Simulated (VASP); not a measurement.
# Mn3ZnAs (Pm-3m) in VASP: single point with PBEsol

Aim: the single point of Mn3ZnAs with PBEsol.

Everything below comes from runs of VASP 6.6.1. Logs are shortened: lines on timing, memory, paths and dates and some standing lists are left out, and cuts for length are marked.

### 1 The cell of the first run

The structure is cubic, space group Pm-3m (No. 221). Conventional cell: a = 4.148 Å, b = 4.148 Å, c = 4.148 Å, α = 90.00°, β = 90.00°, γ = 90.00°. Within 2.7 Å of Mn (site symmetry 4/mmm) lie 2 As at 2.07 Å. Within 3.9 Å of Zn (site symmetry m-3m) lie 12 Mn at 2.93 Å and 8 As at 3.59 Å. Within 2.7 Å of As (site symmetry m-3m) lie 6 Mn at 2.07 Å.

### 2 Single point, PBEsol

File INCAR:

```
SYSTEM = Mn3ZnAs
  ALGO = Normal
  EDIFF = 1E-6
  ENCUT = 500
  GGA = PS
  GGA_COMPAT = .FALSE.
  ISIF = 2
  ISMEAR = -1
  LASPH = .TRUE.
  LCHARG = .TRUE.
  LELF = .TRUE.
  LREAL = .FALSE.
  LVHAR = .TRUE.
  LWAVE = .FALSE.
  NBANDS = 36
  NELM = 120
  PREC = Accurate
  SIGMA = 0.1
```

File KPOINTS:

```
k-points
0
G
  4 4 4
  0 0 0
```

File POSCAR:

```
Mn3ZnAs
1.0
    4.1483810000      0.0000000000      0.0000000000
    0.0000000000      4.1483810000      0.0000000000
    0.0000000000      0.0000000000      4.1483810000
Mn Zn As
3 1 1
Direct
    0.0000000000      0.5000000000      0.5000000000
    0.5000000000      0.0000000000      0.5000000000
    0.5000000000      0.5000000000      0.0000000000
    0.0000000000      0.0000000000      0.0000000000
    0.5000000000      0.5000000000      0.5000000000
```

Potentials or basis: VASP PAW PBE potentials, release 64 (Mn_pv, Zn, As).

On the command line:

```console
$ cat potpaw_PBE.64/Mn_pv/POTCAR potpaw_PBE.64/Zn/POTCAR potpaw_PBE.64/As/POTCAR > POTCAR
$ mpirun -np 1 vasp_std > vasp.out
```

OUTCAR:

```text
SYSTEM = Mn3ZnAs
   EDIFF = 1E-6
   ENCUT = 500
   GGA = PS
   ISIF = 2
   ISMEAR = -1
   LASPH = .TRUE.
   LREAL = .FALSE.
   NELM = 120
   PREC = Accurate

 ion  position               nearest neighbor table
   1  0.000  0.500  0.500-   5 2.07   5 2.07   4 2.93   2 2.93   3 2.93   4 2.93   2 2.93   4 2.93
                             4 2.93   2 2.93   3 2.93   3 2.93   3 2.93   2 2.93
   2  0.500  0.000  0.500-   5 2.07   5 2.07   4 2.93   1 2.93   3 2.93   4 2.93   1 2.93   3 2.93
                             3 2.93   3 2.93   1 2.93   4 2.93   4 2.93   1 2.93
   3  0.500  0.500  0.000-   5 2.07   5 2.07   4 2.93   1 2.93   1 2.93   2 2.93   2 2.93   2 2.93
                             4 2.93   2 2.93   1 2.93   4 2.93   1 2.93   4 2.93
   4  0.000  0.000  0.000-   1 2.93   2 2.93   3 2.93   1 2.93   2 2.93   1 2.93   3 2.93   1 2.93
                             2 2.93   3 2.93   2 2.93   3 2.93
   5  0.500  0.500  0.500-   1 2.07   2 2.07   3 2.07   3 2.07   2 2.07   1 2.07

  LATTYP: Found a simple cubic cell.
 ALAT       =     4.1483810000

  Lattice vectors:

 A1 = (   4.1483810000,   0.0000000000,   0.0000000000)
 A2 = (   0.0000000000,   4.1483810000,   0.0000000000)
 A3 = (   0.0000000000,   0.0000000000,   4.1483810000)

Analysis of symmetry for initial positions (statically):
=====================================================================
 Subroutine PRICEL returns:
 Original cell was already a primitive cell.

 Routine SETGRP: Setting up the symmetry group for a
 simple cubic supercell.

 Subroutine GETGRP returns: Found 48 space group operations
 (whereof 48 operations were pure point group operations)
 out of a pool of 48 trial point group operations.

The static configuration has the point symmetry O_h .

Analysis of symmetry for dynamics (positions and initial velocities):
=====================================================================
 Subroutine PRICEL returns:
 Original cell was already a primitive cell.

 Routine SETGRP: Setting up the symmetry group for a
 simple cubic supercell.

 Subroutine GETGRP returns: Found 48 space group operations
 (whereof 48 operations were pure point group operations)
 out of a pool of 48 trial point group operations.

The dynamic configuration has the point symmetry O_h .

 Subroutine INISYM returns: Found 48 space group operations
 (whereof 48 operations are pure point group operations),
 and found     1 'primitive' translations

----------------------------------------------------------------------------------------

                                     Primitive cell

  volume of cell :      71.3898

  direct lattice vectors                    reciprocal lattice vectors
     4.148381000  0.000000000  0.000000000     0.241057897  0.000000000  0.000000000
     0.000000000  4.148381000  0.000000000     0.000000000  0.241057897  0.000000000
     0.000000000  0.000000000  4.148381000     0.000000000  0.000000000  0.241057897

  length of vectors
     4.148381000  4.148381000  4.148381000     0.241057897  0.241057897  0.241057897

  position of ions in fractional coordinates (direct lattice)
     0.000000000  0.500000000  0.500000000
     0.500000000  0.000000000  0.500000000
     0.500000000  0.500000000  0.000000000
     0.000000000  0.000000000  0.000000000
     0.500000000  0.500000000  0.500000000

  ion indices of the primitive-cell ions
   primitive index   ion index
                 1           1
                 2           2
                 3           3
                 4           4
                 5           5

----------------------------------------------------------------------------------------

 KPOINTS: k-points

Automatic generation of k-mesh.
 Grid dimensions read from file:
 generate k-points for:    4    4    4

 Generating k-lattice:

  Cartesian coordinates                     Fractional coordinates (reciprocal lattice)
     0.060264474  0.000000000  0.000000000     0.250000000  0.000000000  0.000000000
     0.000000000  0.060264474  0.000000000     0.000000000  0.250000000  0.000000000
     0.000000000  0.000000000  0.060264474     0.000000000  0.000000000  0.250000000

  Length of vectors
     0.060264474  0.060264474  0.060264474

  Shift w.r.t. Gamma in fractional coordinates (k-lattice)
     0.000000000  0.000000000  0.000000000

 Subroutine IBZKPT returns following result:
 ===========================================

 Found     10 irreducible k-points:

 Following reciprocal coordinates:
            Coordinates               Weight
  0.000000  0.000000  0.000000      1.000000
  0.250000  0.000000  0.000000      6.000000
  0.500000  0.000000  0.000000      3.000000
  0.250000  0.250000  0.000000     12.000000
  0.500000  0.250000  0.000000     12.000000
  0.500000  0.500000  0.000000      3.000000
  0.250000  0.250000  0.250000      8.000000
  0.500000  0.250000  0.250000     12.000000
  0.500000  0.500000  0.250000      6.000000
  0.500000  0.500000  0.500000      1.000000
   k-points           NKPTS =     10   k-points in BZ     NKDIM =     10   number of bands    NBANDS=     36
   number of dos      NEDOS =    301   number of ions     NIONS =      5
   total plane-waves  NPLWV =  27000
   dimension x,y,z NGX =    30 NGY =   30 NGZ =   30
   dimension x,y,z NGXF=    60 NGYF=   60 NGZF=   60
   ions per type =               3   1   1
   NGX,Y,Z   is equivalent  to a cutoff of  12.02, 12.02, 12.02 a.u.
   NGXF,Y,Z  is equivalent  to a cutoff of  24.04, 24.04, 24.04 a.u.
 SYSTEM =  Mn3ZnAs
   PREC   = accura    normal or accurate (medium, high low for compatibility)
   ISTART =      0    job   : 0-new  1-cont  2-samecut
   ICHARG =      2    charge: 1-file 2-atom 10-const
   ISPIN  =      1    spin polarized calculation?
   LNONCOLLINEAR =      F non collinear calculations
   LSORBIT =      F    spin-orbit coupling
   LASPH  =      T    aspherical Exc in radial PAW
   ENCUT  =  500.0 eV  36.75 Ry    6.06 a.u.   7.56  7.56  7.56*2*pi/ulx,y,z
   NELM   =    120;   NELMIN=  2; NELMDL= -5     # of ELM steps
   EDIFF  = 0.1E-05   stopping-criterion for ELM
   LREAL  =      F    real-space projection
   EDIFFG = 0.1E-04   stopping-criterion for IOM
   NSW    =      0    number of steps for IOM
   IBRION =     -1    ionic relax: 0-MD 1-quasi-New 2-CG
   NFREE  =      0    steps in history (QN), initial steepest desc. (CG)
   ISIF   =      2    stress and relaxation
   ISYM   =      2    0-nonsym 1-usesym 2-fastsym
   POTIM  = 0.5000    time-step for ionic-motion
   TEBEG  =    0.0;   TEEND  =   0.0 temperature during run
   PSTRESS=    0.0 pullay stress
   NELECT =      56.0000    total number of electrons
   NUPDOWN=      -1.0000    fix difference up-down
   EMIN   =  10.00;   EMAX   =-10.00  energy-range for DOS
   EFERMI =   0.00;   METHOD = LEGACY
   ISMEAR =    -1;   SIGMA  =   0.10  broadening in eV -4-tet -1-fermi 0-gaus
   EFERMI_NEDOS =   21; number of points for ismear=-14 and -15
   IALGO  =     38    algorithm
   IMIX   =      4    mixing-type and parameters
     AMIX     =   0.40;   BMIX     =  1.00
     AMIX_MAG =   1.60;   BMIX_MAG =  1.00
  volume/ion in A,a.u.               =      14.28        96.35
  Fermi-wavevector in a.u.,A,eV,Ry     =   1.509821  2.853148 31.015300  2.279560
  Thomas-Fermi vector in A             =   2.620093
   LORBIT       =      0    0 simple, 1 ext, 2 COOP (PROOUT), +10 PAW based schemes
   GGA     = PS    functional components
   LHFCALC =     F    Hartree Fock is set to
   AEXX    =    0.0000 exact exchange contribution
   IVDW    =     0    specifies the selected vdW correction
   LEPSILON=     F    determine dielectric tensor
   LRPA    =     F    only Hartree local field effects (RPA)
 non-spin polarized calculation
  energy-cutoff  :      500.00
  volume of cell :       71.39
 maximum number of plane-waves:      1856
   NGX = 15   NGY = 15   NGZ = 15

 number of electron      55.9999833 magnetization

 Free energy of the ion-electron system (eV)
  ---------------------------------------------------
  ext. energy  EPLUGINS =         0.00000000
  ---------------------------------------------------
  free energy    TOTEN  =       -30.37403938 eV

  energy without entropy =      -30.07843205  energy(sigma->0) =      -30.22623572

 E-fermi :   6.2813     XC(G=0): -12.1283

 val. band max:        6.2546021061   @ k =   0.0000   0.0000   0.0000
 cond. band min:       6.3548542678   @ k =   0.2500   0.2500   0.2500
 fundamental gap:      0.1002521617
 Fermi energy:         6.2812618712

 k-point     1 :       0.0000    0.0000    0.0000
  band No.  band energies     occupation
      1     -41.3697      2.00000
      2     -41.3697      2.00000
      3     -41.3697      2.00000
      4     -41.2400      2.00000
      5     -41.2400      2.00000
      6     -41.2400      2.00000
[... 28 lines left out ...]
     35      11.1029      0.00000
     36      11.1029      0.00000

 k-point     2 :       0.2500    0.0000    0.0000
  band No.  band energies     occupation
      1     -41.3635      2.00000
      2     -41.3635      2.00000
      3     -41.3523      2.00000
      4     -41.2424      2.00000
      5     -41.2424      2.00000
      6     -41.2403      2.00000
[... 28 lines left out ...]
     35      10.6888      0.00000
     36      11.3411      0.00000

 k-point     3 :       0.5000    0.0000    0.0000
  band No.  band energies     occupation
      1     -41.3567      2.00000
      2     -41.3567      2.00000
      3     -41.3300      2.00000
      4     -41.2563      2.00000
      5     -41.2466      2.00000
      6     -41.2466      2.00000
[... 28 lines left out ...]
     35      10.5947      0.00000
     36      11.2132      0.00000

 k-point     4 :       0.2500    0.2500    0.0000
  band No.  band energies     occupation
      1     -41.3810      2.00000
      2     -41.3572      2.00000
      3     -41.3176      2.00000
      4     -41.2644      2.00000
      5     -41.2433      2.00000
      6     -41.2420      2.00000
[... 28 lines left out ...]
     35      10.9396      0.00000
     36      11.7534      0.00000

 k-point     5 :       0.5000    0.2500    0.0000
  band No.  band energies     occupation
      1     -41.3858      2.00000
      2     -41.3501      2.00000
      3     -41.2909      2.00000
      4     -41.2770      2.00000
      5     -41.2484      2.00000
      6     -41.2466      2.00000
[... 28 lines left out ...]
     35      11.2932      0.00000
     36      11.4017      0.00000

 k-point     6 :       0.5000    0.5000    0.0000
  band No.  band energies     occupation
      1     -41.3999      2.00000
      2     -41.3426      2.00000
      3     -41.2883      2.00000
      4     -41.2592      2.00000
      5     -41.2484      2.00000
      6     -41.2484      2.00000
[... 28 lines left out ...]
     35      11.4361      0.00000
     36      12.5174      0.00000

 k-point     7 :       0.2500    0.2500    0.2500
  band No.  band energies     occupation
      1     -41.4117      2.00000
      2     -41.3128      2.00000
      3     -41.3128      2.00000
      4     -41.2664      2.00000
      5     -41.2617      2.00000
      6     -41.2617      2.00000
[... 28 lines left out ...]
     35      10.5258      0.00000
     36      10.5258      0.00000

 k-point     8 :       0.5000    0.2500    0.2500
  band No.  band energies     occupation
      1     -41.4250      2.00000
      2     -41.3060      2.00000
      3     -41.2847      2.00000
      4     -41.2784      2.00000
      5     -41.2745      2.00000
      6     -41.2588      2.00000
[... 28 lines left out ...]
     35       8.9552      0.00000
     36      11.2687      0.00000

 k-point     9 :       0.5000    0.5000    0.2500
  band No.  band energies     occupation
      1     -41.4446      2.00000
      2     -41.2909      2.00000
      3     -41.2883      2.00000
      4     -41.2764      2.00000
      5     -41.2764      2.00000
      6     -41.2593      2.00000
[... 28 lines left out ...]
     35       9.9028      0.00000
     36      10.2593      0.00000

 k-point    10 :       0.5000    0.5000    0.5000
  band No.  band energies     occupation
      1     -41.4692      2.00000
      2     -41.2883      2.00000
      3     -41.2883      2.00000
      4     -41.2883      2.00000
      5     -41.2593      2.00000
      6     -41.2593      2.00000
[... 28 lines left out ...]
     35       9.0865      0.00000
     36       9.0865      0.00000

------------------------ aborting loop because EDIFF is reached ----------------------------------------

  FORCE on cell =-STRESS in cart. coord.  units (eV):
  Direction    XX          YY          ZZ          XY          YZ          ZX
  --------------------------------------------------------------------------------------
  -------------------------------------------------------------------------------------
  Total        5.0605097      5.0605097      5.0605097      0.0000000      0.0000000     -0.0000000
  in kB      113.5713880    113.5713880    113.5713880      0.0000000      0.0000000     -0.0000000
  external PRESSURE =     113.5713880 kB  Pullay stress =       0.0000000 kB

 VOLUME and BASIS-vectors are now :
 -----------------------------------------------------------------------------
  energy-cutoff  :      500.00
  volume of cell :       71.39
      direct lattice vectors                 reciprocal lattice vectors
     4.148381000  0.000000000  0.000000000     0.241057897  0.000000000  0.000000000
     0.000000000  4.148381000  0.000000000     0.000000000  0.241057897  0.000000000
     0.000000000  0.000000000  4.148381000     0.000000000  0.000000000  0.241057897

 POSITION                                       TOTAL-FORCE (eV/Angst)
 -----------------------------------------------------------------------------------
      0.00000      2.07419      2.07419         0.000000      0.000000      0.000000
      2.07419      0.00000      2.07419         0.000000      0.000000      0.000000
      2.07419      2.07419      0.00000         0.000000      0.000000      0.000000
      0.00000      0.00000      0.00000         0.000000      0.000000      0.000000
      2.07419      2.07419      2.07419         0.000000      0.000000      0.000000
 -----------------------------------------------------------------------------------
    total drift:                                0.000000      0.000000     -0.000000

  FREE ENERGIE OF THE ION-ELECTRON SYSTEM (eV)
  ---------------------------------------------------
  free  energy   TOTEN  =       -30.3740393847 eV

  energy  without entropy=      -30.0784320458  energy(sigma->0) =      -30.22623572
```

Wall time 34 s (1 thread of Intel Xeon Platinum 8259CL at 2.50GHz (Skylake/Cascade Lake), shared host); peak memory 0.18 GiB.

Results:

```yaml
Free_energy: -30.3740 eV
Pressure: 11.4 GPa
Band_gap_on_the_k_mesh: zero (bands 28 and 29 overlap by 0.30 eV)
```

Caveat: the k points lie up to 0.38 Å⁻¹ apart; the PAW data sets were made with another functional, which shifts forces and pressure a little; the run has no spin polarisation. Spin polarisation is off, so any magnetic state and its effect on volume and gap are missing.

The gap in the log of VASP goes by the Fermi energy; the results here count the filled bands.